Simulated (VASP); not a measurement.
B5W2:

```xyz
7
Lattice="1.5055 0.8692 6.9767 -1.5055 0.8692 6.9767 0.0000 -1.7384 6.9767" Properties=species:S:1:pos:R:3 pbc="T T T"
B     0.0000    0.0000    3.8930
B     0.0000    0.0000   17.0370
B     0.0000    0.0000    6.9697
B     0.0000    0.0000   13.9603
B     0.0000    0.0000   10.4650
W     0.0000    0.0000    1.5698
W     0.0000    0.0000   19.3603
```

```yaml
Program: VASP 6.6.1
Task: relaxation of cell and atoms
Functional: PBE
Potentials_or_basis: VASP PAW PBE potentials, release 64 (B, W_sv)
Cutoff: 600 eV
k_mesh: 6 × 6 × 6
Occupations: gaussian, width 0.1 eV
Spin: no spin polarisation
```

At the start: pressure 29.3 GPa; volume 7.83 Å³/atom.

Problem. Where does the relaxation end?

Solution. Over 9 steps the energy falls by 59.3 meV/atom and the volume is 8.48 Å³/atom (+8.4 %); space group R-3m (No. 166, to 0.1 Å) before and after.

Step by step:
```tsv
step	energy change (eV)	largest force (eV/Å)	pressure (GPa)	volume (Å³)
1	0.0000	0.4220	29.34	54.78
2	0.3693	0.1382	-29.61	66.94
3	-0.4018	0.2711	-1.15	59.52
4	-0.4022	0.2745	-0.42	59.38
5	-0.4021	0.2768	0.08	59.29
6	-0.4120	0.1556	0.34	59.24
7	-0.4142	0.0641	0.59	59.20
8	-0.4148	0.0355	-0.79	59.46
9	-0.4149	0.0397	-0.46	59.39
```

Final structure:
```xyz
7
Lattice="1.5534 0.8969 7.1047 -1.5534 0.8969 7.1047 0.0000 -1.7937 7.1047" Properties=species:S:1:pos:R:3 pbc="T T T"
B     0.0000    0.0000    3.9455
B     0.0000    0.0000   17.3687
B     0.0000    0.0000    7.0651
B     0.0000    0.0000   14.2491
B     0.0000    0.0000   10.6571
W     0.0000    0.0000    1.6140
W     0.0000    0.0000   19.7002
```

Caveat: the k points lie up to 0.39 Å⁻¹ apart in the final cell, too coarse for converged energies and pressures of a metal; the highest band is partly filled, so the run has too few bands; an odd number of electrons without spin polarisation forces a metal; a magnetic or distorted state may lie lower.

Cost: the PBE cell relaxation behind this (7 atoms in its input) needed 10 min on one MPI rank of Intel Xeon 6975P-C (Granite Rapids). The command was `mpirun -np 1 vasp_std > vasp.out`. The host was shared, so the time is rough.
